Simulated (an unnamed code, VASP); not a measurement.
## CaF2: VASP beside the unnamed code

File INCAR:

```
SYSTEM = CaF2
PREC     = Accurate       ! precision mode
ENCUT    = 600            ! plane-wave cutoff, eV
EDIFF    = 1E-6           ! SCF threshold, eV
ISMEAR   = 0              ! smearing method
SIGMA    = 0.05           ! smearing width, eV
LREAL    = .FALSE.        ! projectors in reciprocal space
LASPH    = .TRUE.         ! aspherical terms in the spheres
NELM     = 120            ! most SCF steps
ALGO     = Normal         ! electronic algorithm
ISIF     = 2              ! what is computed and relaxed
LWAVE    = .FALSE.        ! write WAVECAR
LCHARG   = .TRUE.         ! write CHGCAR
GGA      = PS             ! functional
LELF     = .TRUE.         ! ELF
LVHAR    = .TRUE.       
NBANDS   = 19             ! bands
GGA_COMPAT= .FALSE.
```

The input KPOINTS:

```
Automatic mesh
0
G
  8 8 8
  0 0 0
```

File POSCAR:

```
CaF2
1.0
    3.4355849834      0.0000000000      0.0000000000
    0.0000000000      3.4355849834      0.0000000000
    0.0000000000      0.0000000000      3.6006851987
Ca F
1 2
Direct
    0.0000000000      0.0000000000      0.5000000000
    0.0000000000      0.5000000000      0.0000000000
    0.5000000000      0.0000000000      0.0000000000
```

Input for the unnamed code:

```yaml
crystal:
  lattice:
    - [3.4355849834, 0.0, 0.0]
    - [0.0, 3.4355849834, 0.0]
    - [0.0, 0.0, 3.6006851987]
  atoms:
    - { symbol: Ca, position: [0.0, 0.0, 0.5] }
    - { symbol: F, position: [0.0, 0.5, 0.0] }
    - { symbol: F, position: [0.5, 0.0, 0.0] }
basis:
  ecutwfc: 420
kpoints:
  mp_grid: { grid: [8, 8, 8] }
hamiltonian:
  xc: pbesol
scf:
  occupations: { method: gaussian, width: 0.05 }
output:
  forces: true
  stress: true
  eigenvalues: true
```

Alike in both runs: task single point; functional PBEsol; k mesh 8 × 8 × 8; occupations gaussian, width 0.05 eV; no spin polarisation.

|  | VASP | unnamed code |
| --- | --- | --- |
| version | VASP 6.6.1 | unnamed code |
| potentials or method | VASP PAW PBE potentials, release 64 (Ca_sv, F), cutoff 600 eV | scalar-relativistic, plane waves, PAW |
| valence electrons in the cell | 24 | 24 |

The unnamed code gave:

* gap on the k mesh at the Fermi level (eV): 2.52
* least direct gap on the mesh (eV): 3.07
* pressure (GPa): -4.3
* traceless stress, the component that is largest in VASP (GPa): -36.64

**Question.** What did VASP give for the same quantities?

**Answer.** gap on the k mesh at the Fermi level (eV): 2.51; least direct gap on the mesh (eV): 3.06; pressure (GPa): -4.2; traceless stress, the component that is largest in VASP (GPa): -36.51.

VASP's potentials were made for PBE, not for PBEsol. The functional is the same, so the differences come from potentials, cutoffs and numerics.

Cost of the runs:

- unnamed code: 3.1 s of wall time on 1 thread (processor not recorded), started by `dft run input.yaml --threads 1 --pin off --max-ram 1228MiB --backend cpu --events-out ev --progress --plain --runs-dir out`.

Each time is that of a single run on a host shared with other jobs, which can slow it. A time includes anything else that the run computed. The unnamed code was a development build. These times show the scale of the cost.
